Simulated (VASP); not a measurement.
Write the native input for VASP 6.6.1 that does the following.

- Task: single point
- Functional: PBE
- Potentials or basis: VASP PAW PBE potentials, release 64 (Co_sv)
- Cutoff: 690 eV
- k mesh: 6 × 6 × 6
- Occupations: gaussian, width 0.1 eV
- Spin: no spin polarisation
- Dipole correction: no
- Further INCAR settings: ALGO = Normal; EDIFF = 1e-06; NBANDS = 24

The structure of Co lies in POSCAR:

```
Co
1.0
    0.0000000000      2.4569789975      2.4569789975
    2.4569789975      0.0000000000      2.4569789975
    2.4569789975      2.4569789975      0.0000000000
Co
2
Direct
    0.5000000000      0.5000000000      0.5000000000
    0.7500000000      0.7500000000      0.7500000000
```

This isn't the form of Co at room conditions, which is hcp.

These files were run (other wordings do the same):

INCAR

```
PREC = Accurate
ENCUT = 690
EDIFF = 1E-6
ISMEAR = 0
SIGMA = 0.1
LREAL = F
LASPH = T
NELM = 120
ALGO = Normal
ISIF = 2
LWAVE = F
LCHARG = F
GGA = PE
NBANDS = 24
GGA_COMPAT = F
```

KPOINTS

```
regular mesh
0
Gamma
  6 6 6
```

Potentials or basis: VASP PAW PBE potentials, release 64 (Co_sv).

The run is started by

```sh
$ cat potpaw_PBE.64/Co_sv/POTCAR > POTCAR
$ mpirun -np 1 vasp_std > vasp.out
```

It gave:

```
Pressure               : -0.4 GPa
Band gap on the k mesh : zero (bands 17 and 18 overlap by 0.69 eV)
```

Caveat: the k points lie up to 0.37 Å⁻¹ apart, too coarse for converged energies and pressures of a metal; the run has no spin polarisation.

It took 8.2 s on 1 thread of Intel(R) Xeon(R) 6975P-C (Granite Rapids), on a shared host, peak memory 0.16 GiB.
